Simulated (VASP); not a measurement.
Set up this calculation in VASP 6.6.1, as the native input.

```
Task                   : single point
Functional             : r2SCAN
Potentials or basis    : VASP PAW PBE potentials, release 64 (Pt, K_sv)
Cutoff                 : 520 eV
k mesh                 : 10 × 10 × 5
Occupations            : fermi-dirac, width 0.05 eV
Spin                   : no spin polarisation
Dipole correction      : no
Further INCAR settings : ALGO = Normal; EDIFF = 1e-06; NBANDS = 16
```

Crystal: KPt.

```
Pt K
1.0
     2.85115    0.00000    0.00000
    -1.42558    2.46917    0.00000
     0.00000    0.00000    5.14883
Pt K
1 1
Cartesian
  1.4256 0.8231 0.0000
  0.0000 0.0000 2.5744
```

One way to write it, as run:

POSCAR

```
KPt
1.0
    2.8511514638      0.0000000000      0.0000000000
   -1.4255757319      2.4691695976      0.0000000000
    0.0000000000      0.0000000000      5.1488301513
Pt K
1 1
Direct
    0.6666666667      0.3333333333      0.0000000000
    0.0000000000      0.0000000000      0.5000000000
```

INCAR.step1

```
SYSTEM = KPt
  PREC = Accurate
  ENCUT = 520
  ISMEAR = -1
  SIGMA = 0.05
  LREAL = .FALSE.
  LASPH = .TRUE.
  NELM = 100
  NBANDS = 16
  GGA = PE
  ALGO = Normal
  EDIFF = 1E-4
  LWAVE = .TRUE.
  LCHARG = .FALSE.
```

INCAR.step2

```
SYSTEM = KPt
  PREC = Accurate
  ENCUT = 520
  EDIFF = 1E-6
  ISMEAR = -1
  SIGMA = 0.05
  LREAL = .FALSE.
  LASPH = .TRUE.
  NELM = 100
  ALGO = Normal
  ISIF = 2
  LWAVE = .FALSE.
  LCHARG = .TRUE.
  METAGGA = R2SCAN
  LMIXTAU = .TRUE.
  LELF = .TRUE.
  LVHAR = .TRUE.
  NBANDS = 16
  ISTART = 1
```

KPOINTS

```
Automatic mesh
0
G
  10 10 5
  0 0 0
```

Potentials or basis: VASP PAW PBE potentials, release 64 (Pt, K_sv).

Run with:

```sh
$ cat potpaw_PBE.64/Pt/POTCAR potpaw_PBE.64/K_sv/POTCAR > POTCAR
$ cp INCAR.step1 INCAR
$ mpirun -np 1 vasp_std > vasp.out
$ cp INCAR.step2 INCAR
$ mpirun -np 1 vasp_std > vasp.out
```

It gave:

```yaml
Pressure: 10.5 GPa
Band_gap_on_the_k_mesh: zero (an odd number of electrons rules out a gap without spin polarisation)
```

Caveat: the cell stands under pressure; the PAW data sets were made with another functional, which shifts forces and pressure a little; spin-orbit coupling is left out, which moves the levels of the heavy elements.

It took 68 s on 1 thread of Intel Xeon 6975P-C, on a shared host, peak memory 0.19 GiB.
